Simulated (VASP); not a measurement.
# Ni (Fm-3m) in VASP: a series of runs, part 2 of 2

VASP 6.6.1. The steps go on from the part before.

## Step 3: Single point, PBE, collinear spin, ferromagnetic start

INCAR

```
SYSTEM = Ni
PREC     = Accurate       ! precision mode
ENCUT    = 600            ! plane-wave cutoff, eV
EDIFF    = 1E-6           ! SCF threshold, eV
ISMEAR   = 0              ! smearing method
SIGMA    = 0.1            ! smearing width, eV
LREAL    = .False.        ! projectors in reciprocal space
LASPH    = .True.         ! aspherical terms in the spheres
NELM     = 200            ! most SCF steps
ALGO     = Normal         ! electronic algorithm
ISIF     = 2              ! what is computed and relaxed
LWAVE    = .False.        ! write WAVECAR
LCHARG   = .False.        ! write CHGCAR
ISPIN    = 2              ! spin polarisation
MAGMOM   = 0.2            ! initial moments
LORBIT   = 11             ! projections on sites
LMAXMIX  = 4              ! l up to which the mixer works
GGA      = PE             ! functional
NBANDS   = 15             ! bands
GGA_COMPAT= .False.
```

KPOINTS

```
Automatic mesh
0
Gamma
  11 11 11
  0 0 0
```

POSCAR

```
Ni
1.0
    0.0000000000      1.7728000000      1.7728000000
    1.7728000000      0.0000000000      1.7728000000
    1.7728000000      1.7728000000      0.0000000000
Ni
1
Direct
    0.0000000000      0.0000000000      0.0000000000
```

Potentials or basis: VASP PAW PBE potentials, release 64 (Ni).

Command:

```sh
$ cat potpaw_PBE.64/Ni/POTCAR > POTCAR
$ mpirun -np 1 vasp_std > vasp.out
```

It took 19 s on 1 thread of Intel Xeon 8481C, shared host; peak memory 0.14 GiB.

Results (log left out):

```
Free energy                                           : -5.4709 eV
Pressure                                              : -4.8 GPa
Net moment                                            : 0.58 μB per cell
Site moments                                          : Ni +0.59 μB
Valence electrons inside the program's atomic spheres : Ni 9.27
```

Levels at points of the mesh, in eV from the Fermi level:
Spin up:
```
           k point  band 2  band 3  band 4  band 5  band 6  band 7  band 8  band 9
(0.00, 0.00, 0.00)   -2.34   -2.34   -2.34   -1.20   -1.20   23.53   27.21   27.21
```
Spin down:
```tsv
k point	band 3	band 4	band 5	band 6	band 7	band 8
(0.00, 0.00, 0.00)	-1.64	-1.64	-0.66	-0.66	23.36	27.18
```

Caveat: the cell stands under tension.

## Step 4: Single point, PBE, collinear spin, ferromagnetic start

INCAR

```
ALGO = Normal
EDIFF = 1E-6
ENCUT = 600
GGA = PE
GGA_COMPAT = False
ISIF = 2
ISMEAR = 0
ISPIN = 2
LASPH = True
LCHARG = False
LMAXMIX = 4
LORBIT = 11
LREAL = False
LWAVE = False
MAGMOM = 0.69
NBANDS = 15
NELM = 200
NUPDOWN = 0.69
PREC = Accurate
SIGMA = 0.1
```

KPOINTS

```
k-points
0
Gamma
  11 11 11
```

POSCAR is that of step 3.

Command:

```sh
$ cat potpaw_PBE.64/Ni/POTCAR > POTCAR
$ mpirun -np 1 vasp_std > vasp.out
```

Wall time 20 s (1 thread of Intel Xeon 8481C, shared host); peak memory 0.14 GiB.

The run converged. Its results:

```
Free energy                                           : -5.4615 eV
Pressure                                              : -4.0 GPa
Net moment                                            : 0.69 μB per cell
Site moments                                          : Ni +0.70 μB
Valence electrons inside the program's atomic spheres : Ni 9.27
```

Caveat: the cell stands under tension; the total moment is fixed, so each spin has its own Fermi level and the state may be an excited one.

## Step 5: Single point, PBE, collinear spin, ferromagnetic start

INCAR

```
SYSTEM = Ni
ALGO = Normal
EDIFF = 1E-6
ENCUT = 600
GGA = PE
GGA_COMPAT = .False.
ISIF = 2
ISMEAR = 0
ISPIN = 2
LASPH = .True.
LCHARG = .True.
LELF = .True.
LMAXMIX = 4
LORBIT = 11
LREAL = .False.
LVHAR = .True.
LWAVE = .False.
MAGMOM = 0.92
NBANDS = 15
NELM = 200
NUPDOWN = 0.92
PREC = Accurate
SIGMA = 0.1
```

KPOINTS

```
k-points
0
Gamma
  11 11 11
  0 0 0
```

POSCAR is that of step 4.

Command:

```sh
$ cat potpaw_PBE.64/Ni/POTCAR > POTCAR
$ mpirun -np 1 vasp_std > vasp.out
```

It took 23 s on 1 thread of Intel Xeon 8481C, shared host; peak memory 0.14 GiB.

The run converged. Its results:

```
Free energy                                           : -5.4167 eV
Pressure                                              : -2.0 GPa
Net moment                                            : 0.92 μB per cell
Site moments                                          : Ni +0.92 μB
Valence electrons inside the program's atomic spheres : Ni 9.26
```

Caveat: the total moment is fixed, so each spin has its own Fermi level and the state may be an excited one.

## Step 6: Single point, PBE, collinear spin, ferromagnetic start

INCAR

```
SYSTEM = Ni
ALGO = Normal
EDIFF = 1E-6
ENCUT = 600
GGA = PE
GGA_COMPAT = .False.
ISIF = 2
ISMEAR = 0
ISPIN = 2
LASPH = .True.
LCHARG = .False.
LMAXMIX = 4
LORBIT = 11
LREAL = .False.
LWAVE = .False.
MAGMOM = 1.84
NBANDS = 15
NELM = 200
NUPDOWN = 1.84
PREC = Accurate
SIGMA = 0.1
```

KPOINTS is that of step 5.

POSCAR is that of step 5.

Potentials or basis: VASP PAW PBE potentials, release 64 (Ni).

Command:

```sh
$ cat potpaw_PBE.64/Ni/POTCAR > POTCAR
$ mpirun -np 1 vasp_std > vasp.out
```

OUTCAR:

```text
SYSTEM = Ni
   EDIFF = 1E-6
   ENCUT = 600
   GGA = PE
   ISIF = 2
   ISMEAR = 0
   ISPIN = 2
   LASPH = .True.
   LORBIT = 11
   LREAL = .False.
   NELM = 200
   NUPDOWN = 1.84
   PREC = Accurate

 ion  position               nearest neighbor table
   1  0.000  0.000  0.000-

  LATTYP: Found a face centered cubic cell.
 ALAT       =     3.5456000000

  Lattice vectors:

 A1 = (   0.0000000000,   1.7728000000,   1.7728000000)
 A2 = (   1.7728000000,   0.0000000000,   1.7728000000)
 A3 = (   1.7728000000,   1.7728000000,   0.0000000000)

Analysis of symmetry for initial positions (statically):
=====================================================================
 Subroutine PRICEL returns:
 Original cell was already a primitive cell.

 Routine SETGRP: Setting up the symmetry group for a
 face centered cubic supercell.

 Subroutine GETGRP returns: Found 48 space group operations
 (whereof 48 operations were pure point group operations)
 out of a pool of 48 trial point group operations.
[... 621 lines left out ...]
  band No.  band energies     occupation
      1       0.5401      1.00000
      2       7.1618      1.00000
      3       7.1618      1.00000
      4       7.1618      1.00000
      5       8.1414      0.97295
      6       8.1414      0.97295
      7      32.8846      0.00000
      8      36.5964      0.00000
      9      36.5964      0.00000
     10      36.5964      0.00000
     11      39.4287      0.00000
     12      39.4287      0.00000
     13      39.4287      0.00000
     14      42.5257      0.00000
[... 403 lines left out ...]
      4       7.7365      1.00000
      5       7.7680      1.00000
      6       8.9398      0.00000
      7      24.4664      0.00000
      8      25.2811      0.00000
      9      35.0938      0.00000
     10      35.9661      0.00000
     11      38.1487      0.00000
     12      41.0098      0.00000
     13      41.5740      0.00000
     14      47.0275      0.00000
     15      50.3622      0.00000

 [... further k-points ...]
[... 5 lines left out ...]
  --------------------------------------------------------------------------------------
  -------------------------------------------------------------------------------------
  Total        1.0582280      1.0582280      1.0582280     -0.0000000     -0.0000000      0.0000000
  in kB      152.1530293    152.1530293    152.1530293     -0.0000000     -0.0000000      0.0000000
  external PRESSURE =     152.1530293 kB  Pullay stress =       0.0000000 kB

 VOLUME and BASIS-vectors are now :
 -----------------------------------------------------------------------------
  energy-cutoff  :      600.00
  volume of cell :       11.14
      direct lattice vectors                 reciprocal lattice vectors
     0.000000000  1.772800000  1.772800000    -0.282039711  0.282039711  0.282039711
     1.772800000  0.000000000  1.772800000     0.282039711 -0.282039711  0.282039711
     1.772800000  1.772800000  0.000000000     0.282039711  0.282039711 -0.282039711

 POSITION                                       TOTAL-FORCE (eV/Angst)
 -----------------------------------------------------------------------------------
      0.00000      0.00000      0.00000         0.000000      0.000000      0.000000
 -----------------------------------------------------------------------------------
    total drift:                                0.000000     -0.000000      0.000000

  FREE ENERGIE OF THE ION-ELECTRON SYSTEM (eV)
  ---------------------------------------------------
  free  energy   TOTEN  =        -4.1981106866 eV

  energy  without entropy=       -4.1919448033  energy(sigma->0) =       -4.19502774

 total charge

# of ion       s       p       d       tot
------------------------------------------
    1        0.523   0.614   8.072   9.209

 magnetization (x)

# of ion       s       p       d       tot
------------------------------------------
    1        0.058   0.191   1.481   1.730
```

It took 18 s on 1 thread of Intel Xeon 8481C, shared host; peak memory 0.14 GiB.

Results:

```yaml
Free_energy: -4.1981 eV
Pressure: 15.2 GPa
Net_moment: 1.84 μB per cell
Site_moments: Ni +1.73 μB
Valence_electrons_inside_the_program's_atomic_spheres: Ni 9.21
```

Caveat: the cell stands under pressure; the total moment is fixed, so each spin has its own Fermi level and the state may be an excited one.

## Step 7: Summary

| spin | fixed moment (μB) | pressure (GPa) | moment (μB) |
| --- | --- | --- | --- |
| collinear, zero start | 0.0 | -5.4 | 0.00 |
| collinear, ferromagnetic start | - | -4.8 | 0.58 |
| collinear, ferromagnetic start | 0.69 | -4.0 | 0.69 |
| collinear, ferromagnetic start | 0.92 | -2.0 | 0.92 |
| collinear, ferromagnetic start | 1.84 | 15.2 | 1.84 |

Alike in all rows: task single point; level PBE; potentials or basis VASP PAW PBE potentials, release 64 (Ni); cell as given; k mesh 11 × 11 × 11; cutoff (eV) 600; smearing gaussian 0.1 eV.

Caveats: the cell stands under tension (at least some runs); the total moment is fixed, so each spin has its own Fermi level and the state may be an excited one (at least some runs); the total moment is fixed, so each spin has its own Fermi level (at least some runs); the cell stands under pressure (at least some runs).

Absolute energies hang on the potentials; compare differences alone.
